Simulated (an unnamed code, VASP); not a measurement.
# One calculation of Hf, two programs

```
Hf
1.0
     2.89132    0.00000    0.00000
     0.00000    2.89132    0.00000
     0.00000    0.00000    2.89132
Hf
1
Direct
  0.00000 0.00000 0.00000
```

Alike in both runs: task relaxation of cell and atoms; functional LDA; k mesh 11 × 11 × 11; occupations fermi-dirac, width 0.1 eV; no spin polarisation.

```csv
,VASP,unnamed code
version,VASP 6.6.1,unnamed code
potentials or method,"VASP PAW LDA potentials, release 64 (Hf_pv), cutoff 600 eV","plane waves (420 eV) with PAW, scalar-relativistic"
valence electrons in the cell,10,26
```

The unnamed code gave:

```
relaxed volume (Å³/atom)                                     : 22.52
relaxed cell length with the largest relative difference (Å) : 2.824
```

Q: What did VASP give for the same quantities?

A: Relaxed volume (Å³/atom): 22.50; relaxed cell length with the largest relative difference (Å): 2.823.

LDA's correlation is that of Perdew and Zunger in VASP and of Perdew and Wang (1992) in the unnamed code. VASP's potentials hold 10 valence electrons a cell and the unnamed code's 26, so a difference there can come from the potentials and not from the codes.

Neither program's run includes spin-orbit coupling.
